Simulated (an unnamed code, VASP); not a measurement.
One calculation of Ge6BiP3, two programs

INCAR

```
PREC = Accurate
ENCUT = 520
EDIFF = 1E-6
ISMEAR = 0
SIGMA = 0.1
LREAL = F
LASPH = T
NELM = 60
ALGO = Normal
ISIF = 2
LWAVE = F
LCHARG = F
GGA = PE
NBANDS = 68
```

KPOINTS

```
Automatic mesh
0
Gamma
  4 4 4
```

The input POSCAR:

```
Ge6BiP3
1.0
    0.0000000000      4.4448272800      4.4448272800
    4.4448272800      0.0000000000      4.4448272800
    4.4448272800      4.4448272800      0.0000000000
Ge Bi P
6 1 3
Direct
    0.7970743300      0.2029256700      0.2029256700
    0.2029256700      0.2029256700      0.7970743300
    0.2029256700      0.7970743300      0.7970743300
    0.2029256700      0.7970743300      0.2029256700
    0.7970743300      0.2029256700      0.7970743300
    0.7970743300      0.7970743300      0.2029256700
    0.0000000000      0.0000000000      0.0000000000
    0.7500000000      0.7500000000      0.7500000000
    0.2500000000      0.2500000000      0.2500000000
    0.5000000000      0.5000000000      0.5000000000
```

Input for the unnamed code:

```yaml
crystal:
  lattice:
    - [0.0, 4.44482728, 4.44482728]
    - [4.44482728, 0.0, 4.44482728]
    - [4.44482728, 4.44482728, 0.0]
  atoms:
    - { symbol: Ge, position: [0.79707433, 0.20292567, 0.20292567] }
    - { symbol: Ge, position: [0.20292567, 0.20292567, 0.79707433] }
    - { symbol: Ge, position: [0.20292567, 0.79707433, 0.79707433] }
    - { symbol: Ge, position: [0.20292567, 0.79707433, 0.20292567] }
    - { symbol: Ge, position: [0.79707433, 0.20292567, 0.79707433] }
    - { symbol: Ge, position: [0.79707433, 0.79707433, 0.20292567] }
    - { symbol: Bi, position: [0.0, 0.0, 0.0] }
    - { symbol: P, position: [0.75, 0.75, 0.75] }
    - { symbol: P, position: [0.25, 0.25, 0.25] }
    - { symbol: P, position: [0.5, 0.5, 0.5] }
basis:
  ecutwfc: 420
kpoints:
  mp_grid: { grid: [4, 4, 4] }
hamiltonian:
  xc: pbe
scf:
  occupations: { method: gaussian, width: 0.1 }
  lower_state_search: "off"
output:
  forces: true
  stress: true
  eigenvalues: true
```

Change from the starting cell: species swapped into the Cs3GaF6 type (Fm-3m, No. 225).

Alike in both runs: task single point; functional PBE; k mesh 4 × 4 × 4; occupations gaussian, width 0.1 eV; no spin polarisation.

|  | VASP | unnamed code |
| --- | --- | --- |
| version | VASP 6.6.1 | unnamed code |
| potentials or method | VASP PAW PBE potentials, release 64 (Ge_d, Bi_d, P) | scalar-relativistic, plane waves, PAW |
| plane-wave cutoff (eV) | 520 | 420 |
| valence electrons in the cell | 114 | 114 |

|  | VASP | unnamed code | unnamed code less VASP |
| --- | --- | --- | --- |
| gap on the k mesh at the Fermi level (eV) | none | none | - |
| rms of the force components (eV/Å) | 20.628 | 19.639 | -0.9885 |

Atom by atom the forces differ by 0.989 eV/Å (rms over components). A gap of «none» marks a metal or a gap that the smearing closes. The functional is the same, so the differences come from potentials, cutoffs and numerics.

Neither program's run includes spin-orbit coupling.

How long it took:

- unnamed code: 5.5 s of wall time on 1 thread of an Intel Xeon at 2.8 GHz (Skylake/Cascade Lake), started by `dft run input.yaml --threads 1 --pin off --max-ram 2560MiB --backend cpu --events-out ev --progress --plain --runs-dir out`.

Each run was timed once on a shared host, so it is rough. A time includes anything else that the run computed. The unnamed code was a development build.
